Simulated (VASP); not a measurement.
NiC, 8 atoms in the cell. The typed cell holds 8 atoms: a = 4.717 Å, b = 4.717 Å, c = 2.358 Å, α = 90.00°, β = 90.00°, γ = 90.00°. 

```yaml
Program: VASP 6.6.1
Task: single point
Functional: PBE
Potentials_or_basis: VASP PAW PBE potentials, release 64 (Ni, C)
Cutoff: 600 eV
k_mesh: 1 × 1 × 1
Occupations: fermi-dirac, width 0.1 eV
Spin: collinear spin, antiferromagnetic start
Starting_moments: "[2.0, -2.0, -2.0, 2.0, 0.0, 0.0, 0.0, 0.0] μB"
Dipole_correction: no
Further_INCAR_settings: ALGO = Normal; EDIFF = 1e-06; NBANDS = 42
```

Potentials or basis: VASP PAW PBE potentials, release 64 (Ni, C).

Launch:

```console
$ cat potpaw_PBE.64/Ni/POTCAR potpaw_PBE.64/C/POTCAR > POTCAR
$ mpirun -np 1 vasp_gam > vasp.out
```

Hardware: 1 thread of Intel Xeon 8259CL, on a shared host.

Task: How long does it take, and how much memory?

Result: Wall time 3 min on 1 thread of Intel Xeon 8259CL, on a shared host, peak memory 0.19 GiB. Counts: scf iterations 41, k points 1.
